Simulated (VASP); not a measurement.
MoS2: single point with PBE

The system is MoS2, a slab with vacuum.

```xyz
3
Lattice="3.1202 0.0000 0.0000 -1.5601 2.7022 0.0000 0.0000 0.0000 30.5725" Properties=species:S:1:pos:R:3 pbc="T T T"
Mo    0.0000    1.8014    9.0000
S     1.5601    0.9007   10.5732
S     1.5601    0.9007    7.4268
```

This cell differs from its parent crystal: strain -2.0%.

- Program: VASP 6.6.1
- Task: single point
- Functional: PBE
- Potentials or basis: VASP PAW PBE potentials, release 64 (Mo_sv, S)
- Cutoff: 400 eV
- k mesh: 12 × 12 × 1
- Occupations: fermi-dirac, width 0.02 eV
- Spin: no spin polarisation
- Dipole correction: yes
- Further INCAR settings: ALGO = Normal; EDIFF = 1e-06; NBANDS = 20; NELMDL = -8

```yaml
Largest_force: 0.210 eV/Å
Band_gap_on_the_k_mesh: 1.89 eV (least direct gap 1.90 eV)
```

Forces in eV/Å, atoms in the order of the input:
```
Mo   0.000  0.000  0.000
S    0.000  0.000  0.210
S    0.000  0.000 -0.210
```

Levels at points of the mesh, in eV from the valence-band top:
```csv
k point,band 10,band 11,band 12,band 13,band 14,band 15,band 16,band 17
"(0.00, 0.00, 0.00)",-1.98,-1.40,-1.40,-0.21,2.92,2.92,3.14,3.14
"(0.50, 0.00, 0.00)",-3.17,-2.05,-0.84,-0.68,2.47,2.94,3.96,4.44
```

It took 100 s on 1 thread of Intel Xeon 8481C, on a shared host, peak memory 0.29 GiB.

Caveat: the cell differs from its parent crystal (strain -2.0%).
